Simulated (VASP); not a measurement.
# Mo (Im-3m) in VASP: single point with r2SCAN+rVV10

Aim: the single point of Mo with r2SCAN+rVV10.

Everything below comes from runs of VASP 6.6.1. Logs are shortened: lines on timing, memory, paths and dates and some standing lists are left out, and cuts for length are marked.

## (1) The cell of the first run

It takes space group Im-3m (No. 229, cubic). The conventional cell has a = 3.143 Å, b = 3.143 Å, c = 3.143 Å, α = 90.00°, β = 90.00°, γ = 90.00°. Within 3.6 Å of Mo (site symmetry m-3m) lie 14 Mo at 2.72 to 3.14 Å.

## (2) Single point, r2SCAN+rVV10

POSCAR reads:

```
Mo
1.0
   -1.5715892449      1.5715892449      1.5715892449
    1.5715892449     -1.5715892449      1.5715892449
    1.5715892449      1.5715892449     -1.5715892449
Mo
1
Direct
    0.0000000000      0.0000000000      0.0000000000
```

INCAR.step1 reads:

```
ALGO = Normal
EDIFF = 1E-5
ENCUT = 550
GGA = PE
GGA_COMPAT = False
ISMEAR = 0
LASPH = True
LCHARG = False
LREAL = False
LWAVE = True
NBANDS = 13
NELM = 120
PREC = Accurate
SIGMA = 0.1
```

INCAR.step2 reads:

```
ALGO = Normal
BPARAM = 11.95
CPARAM = 0.0093
EDIFF = 1E-6
ENCUT = 550
GGA_COMPAT = False
ISIF = 2
ISMEAR = 0
ISTART = 1
IVDW_NL = 2
LASPH = True
LCHARG = True
LELF = True
LMIXTAU = True
LREAL = False
LUSE_VDW = True
LVHAR = True
LWAVE = False
METAGGA = R2SCAN
NBANDS = 13
NELM = 120
PREC = Accurate
SIGMA = 0.1
```

KPOINTS reads:

```
k-points
0
Gamma
  18 18 18
```

Potentials or basis: VASP PAW PBE potentials, release 64 (Mo_sv).

The run is started by

```sh
$ cat potpaw_PBE.64/Mo_sv/POTCAR > POTCAR
$ cp INCAR.step1 INCAR
$ mpirun -np 1 vasp_std > vasp.out
$ cp INCAR.step2 INCAR
$ mpirun -np 1 vasp_std > vasp.out
```

OUTCAR:

```text
BPARAM = 11.95
   EDIFF = 1E-6
   ENCUT = 550
   ISIF = 2
   ISMEAR = 0
   ISTART = 1
   IVDW_NL = 2
   LASPH = True
   LREAL = False
   METAGGA = R2SCAN
   NELM = 120
   PREC = Accurate

 ion  position               nearest neighbor table
   1  0.000  0.000  0.000-

  LATTYP: Found a body centered cubic cell.
 ALAT       =     3.1431784898

  Lattice vectors:

 A1 = (  -1.5715892449,   1.5715892449,   1.5715892449)
 A2 = (   1.5715892449,  -1.5715892449,   1.5715892449)
 A3 = (   1.5715892449,   1.5715892449,  -1.5715892449)

Analysis of symmetry for initial positions (statically):
=====================================================================
 Subroutine PRICEL returns:
 Original cell was already a primitive cell.

 Routine SETGRP: Setting up the symmetry group for a
 body centered cubic supercell.

 Subroutine GETGRP returns: Found 48 space group operations
 (whereof 48 operations were pure point group operations)
 out of a pool of 48 trial point group operations.

The static configuration has the point symmetry O_h .

Analysis of symmetry for dynamics (positions and initial velocities):
=====================================================================
 Subroutine PRICEL returns:
 Original cell was already a primitive cell.

 Routine SETGRP: Setting up the symmetry group for a
 body centered cubic supercell.

 Subroutine GETGRP returns: Found 48 space group operations
 (whereof 48 operations were pure point group operations)
 out of a pool of 48 trial point group operations.

The dynamic configuration has the point symmetry O_h .

 Subroutine INISYM returns: Found 48 space group operations
 (whereof 48 operations are pure point group operations),
 and found     1 'primitive' translations

----------------------------------------------------------------------------------------

                                     Primitive cell

  volume of cell :      15.5266

  direct lattice vectors                    reciprocal lattice vectors
    -1.571589245  1.571589245  1.571589245     0.000000000  0.318149288  0.318149288
     1.571589245 -1.571589245  1.571589245     0.318149288  0.000000000  0.318149288
     1.571589245  1.571589245 -1.571589245     0.318149288  0.318149288  0.000000000

  length of vectors
     2.722072421  2.722072421  2.722072421     0.449931039  0.449931039  0.449931039

  position of ions in fractional coordinates (direct lattice)
     0.000000000  0.000000000  0.000000000

  ion indices of the primitive-cell ions
   primitive index   ion index
                 1           1

----------------------------------------------------------------------------------------

 KPOINTS: k-points

Automatic generation of k-mesh.
 Grid dimensions read from file:
 generate k-points for:   18   18   18

 Generating k-lattice:

  Cartesian coordinates                     Fractional coordinates (reciprocal lattice)
     0.000000000  0.017674960  0.017674960     0.055555556  0.000000000  0.000000000
     0.017674960  0.000000000  0.017674960     0.000000000  0.055555556  0.000000000
     0.017674960  0.017674960  0.000000000     0.000000000  0.000000000  0.055555556

  Length of vectors
     0.024996169  0.024996169  0.024996169

  Shift w.r.t. Gamma in fractional coordinates (k-lattice)
     0.000000000  0.000000000  0.000000000

 Subroutine IBZKPT returns following result:
 ===========================================

 Found    195 irreducible k-points:

 Following reciprocal coordinates:
            Coordinates               Weight
  0.000000  0.000000  0.000000      1.000000
  0.055556  0.000000  0.000000     12.000000
  0.111111  0.000000  0.000000     12.000000
  0.166667  0.000000  0.000000     12.000000
  0.222222  0.000000  0.000000     12.000000
  0.277778  0.000000  0.000000     12.000000
[... 16 lines left out ...]
  0.333333  0.111111  0.000000     48.000000
  0.388889  0.111111  0.000000     48.000000
 [... further k-points ...]
   k-points           NKPTS =    195   k-points in BZ     NKDIM =    195   number of bands    NBANDS=     13
   number of dos      NEDOS =    301   number of ions     NIONS =      1
   total plane-waves  NPLWV =  13824
   dimension x,y,z NGX =    24 NGY =   24 NGZ =   24
   dimension x,y,z NGXF=    48 NGYF=   48 NGZF=   48
   ions per type =               1
   NGX,Y,Z   is equivalent  to a cutoff of  14.66, 14.66, 14.66 a.u.
   NGXF,Y,Z  is equivalent  to a cutoff of  29.32, 29.32, 29.32 a.u.
 SYSTEM =  unknown system
   PREC   = accura    normal or accurate (medium, high low for compatibility)
   ISTART =      1    job   : 0-new  1-cont  2-samecut
   ICHARG =      0    charge: 1-file 2-atom 10-const
   ISPIN  =      1    spin polarized calculation?
   LNONCOLLINEAR =      F non collinear calculations
   LSORBIT =      F    spin-orbit coupling
   LASPH  =      T    aspherical Exc in radial PAW
   ENCUT  =  550.0 eV  40.42 Ry    6.36 a.u.   5.21  5.21  5.21*2*pi/ulx,y,z
   NELM   =    120;   NELMIN=  2; NELMDL=  0     # of ELM steps
   EDIFF  = 0.1E-05   stopping-criterion for ELM
   LREAL  =      F    real-space projection
   EDIFFG = 0.1E-04   stopping-criterion for IOM
   NSW    =      0    number of steps for IOM
   IBRION =     -1    ionic relax: 0-MD 1-quasi-New 2-CG
   NFREE  =      0    steps in history (QN), initial steepest desc. (CG)
   ISIF   =      2    stress and relaxation
   ISYM   =      2    0-nonsym 1-usesym 2-fastsym
   POTIM  = 0.5000    time-step for ionic-motion
   TEBEG  =    0.0;   TEEND  =   0.0 temperature during run
   PSTRESS=    0.0 pullay stress
   NELECT =      14.0000    total number of electrons
   NUPDOWN=      -1.0000    fix difference up-down
   EMIN   =  10.00;   EMAX   =-10.00  energy-range for DOS
   EFERMI =   0.00;   METHOD = LEGACY
   ISMEAR =     0;   SIGMA  =   0.10  broadening in eV -4-tet -1-fermi 0-gaus
   EFERMI_NEDOS =   21; number of points for ismear=-14 and -15
   IALGO  =     38    algorithm
   IMIX   =      4    mixing-type and parameters
     AMIX     =   0.40;   BMIX     =  1.00
     AMIX_MAG =   1.60;   BMIX_MAG =  1.00
  volume/ion in A,a.u.               =      15.53       104.78
  Fermi-wavevector in a.u.,A,eV,Ry     =   1.581582  2.988757 34.033648  2.501403
  Thomas-Fermi vector in A             =   2.681636
   LORBIT       =      0    0 simple, 1 ext, 2 COOP (PROOUT), +10 PAW based schemes
   METAGGA = R2SCAN    functional components
   LHFCALC =     F    Hartree Fock is set to
   AEXX    =    0.0000 exact exchange contribution
   IVDW_NL    =     2    kernel type
   BPARAM     =11.9500
   IVDW    =     0    specifies the selected vdW correction
   LEPSILON=     F    determine dielectric tensor
   LRPA    =     F    only Hartree local field effects (RPA)
 non-spin polarized calculation
 Gauss-broadening in eV      SIGMA  =   0.10
  energy-cutoff  :      550.00
  volume of cell :       15.53
 maximum number of plane-waves:       470
 NGX is ok and might be reduce to    24

 number of electron      14.0000002 magnetization

 Free energy of the ion-electron system (eV)
  ---------------------------------------------------
  ext. energy  EPLUGINS =         0.00000000
  ---------------------------------------------------
  free energy    TOTEN  =       -25.85342451 eV

  energy without entropy =      -25.85063933  energy(sigma->0) =      -25.85203192

 E-fermi :  12.6632     XC(G=0): -14.7012

 val. band max:       12.6572724355   @ k =  -0.3889   0.4444   0.2778
 cond. band min:      12.6879179336   @ k =  -0.1667   0.1667   0.1111
 fundamental gap:      0.0306454981
 Fermi energy:        12.6631747984

 k-point     1 :       0.0000    0.0000    0.0000
  band No.  band energies     occupation
      1     -50.5624      2.00000
      2     -23.0170      2.00000
      3     -23.0170      2.00000
      4     -23.0170      2.00000
      5       4.9484      2.00000
      6      11.2165      2.00000
      7      11.2165      2.00000
      8      11.2165      2.00000
      9      14.5765      0.00000
     10      14.5765      0.00000
     11      28.1400      0.00000
     12      28.1400      0.00000
     13      28.1400      0.00000

 k-point     2 :       0.0556    0.0000    0.0000
  band No.  band energies     occupation
      1     -50.5535      2.00000
      2     -23.0669      2.00000
      3     -23.0322      2.00000
      4     -23.0174      2.00000
      5       5.0939      2.00000
      6      11.1330      2.00000
      7      11.2021      2.00000
      8      11.3520      2.00000
      9      14.4498      0.00000
     10      14.5773      0.00000
     11      28.2499      0.00000
     12      28.3847      0.00000
     13      28.4277      0.00000

 k-point     3 :       0.1111    0.0000    0.0000
  band No.  band energies     occupation
      1     -50.5279      2.00000
      2     -23.2094      2.00000
      3     -23.0759      2.00000
      4     -23.0184      2.00000
      5       5.5091      2.00000
      6      10.9011      2.00000
      7      11.1411      2.00000
      8      11.7527      2.00000
      9      14.1692      0.00000
     10      14.5856      0.00000
     11      28.5128      0.00000
     12      29.0976      0.00000
     13      29.1399      0.00000
[... 305 lines left out ...]
 k-point    23 :       0.3333    0.1111    0.0000
  band No.  band energies     occupation
      1     -50.2861      2.00000
      2     -24.3551      2.00000
      3     -23.4967      2.00000
      4     -23.0945      2.00000
      5       7.5828      2.00000
      6       9.3343      2.00000
      7      11.9602      2.00000
      8      14.2702      0.00000
      9      15.3807      0.00000
     10      17.3974      0.00000
     11      26.0076      0.00000
     12      26.7880      0.00000
     13      31.5861      0.00000

 k-point    24 :       0.3889    0.1111    0.0000
  band No.  band energies     occupation
      1     -50.2609      2.00000
      2     -24.4619      2.00000
      3     -23.5474      2.00000
      4     -23.0967      2.00000
      5       7.4406      2.00000
      6       9.1976      2.00000
      7      12.6272      1.38954
      8      14.4101      0.00000
      9      15.6179      0.00000
     10      18.3100      0.00000
     11      25.0639      0.00000
     12      26.0486      0.00000
     13      30.6218      0.00000

 [... further k-points ...]

------------------------ aborting loop because EDIFF is reached ----------------------------------------

  FORCE on cell =-STRESS in cart. coord.  units (eV):
  Direction    XX          YY          ZZ          XY          YZ          ZX
  --------------------------------------------------------------------------------------
  -------------------------------------------------------------------------------------
  Total        0.1406292      0.1406292      0.1406292      0.0000000      0.0000000     -0.0000000
  in kB       14.5113885     14.5113885     14.5113885      0.0000000      0.0000000     -0.0000000
  external PRESSURE =      14.5113885 kB  Pullay stress =       0.0000000 kB

 VOLUME and BASIS-vectors are now :
 -----------------------------------------------------------------------------
  energy-cutoff  :      550.00
  volume of cell :       15.53
      direct lattice vectors                 reciprocal lattice vectors
    -1.571589245  1.571589245  1.571589245     0.000000000  0.318149288  0.318149288
     1.571589245 -1.571589245  1.571589245     0.318149288  0.000000000  0.318149288
     1.571589245  1.571589245 -1.571589245     0.318149288  0.318149288  0.000000000

 POSITION                                       TOTAL-FORCE (eV/Angst)
 -----------------------------------------------------------------------------------
      0.00000      0.00000      0.00000         0.000000      0.000000      0.000000
 -----------------------------------------------------------------------------------
    total drift:                                0.000000      0.000000      0.000000

  FREE ENERGIE OF THE ION-ELECTRON SYSTEM (eV)
  ---------------------------------------------------
  free  energy   TOTEN  =       -25.8534245084 eV

  energy  without entropy=      -25.8506393276  energy(sigma->0) =      -25.85203192
```

Wall time 2.1 min (1 thread of Intel Xeon (Emerald Rapids), shared host); peak memory 0.24 GiB.

Results:

```yaml
Free_energy: -25.8534 eV
Pressure: 1.5 GPa
Band_gap_on_the_k_mesh: zero (bands 7 and 8 overlap by 5.62 eV)
```

Caveat: the PAW data sets were made with another functional, which shifts forces and pressure a little.

The gap in the log of VASP goes by the Fermi energy; the results here count the filled bands.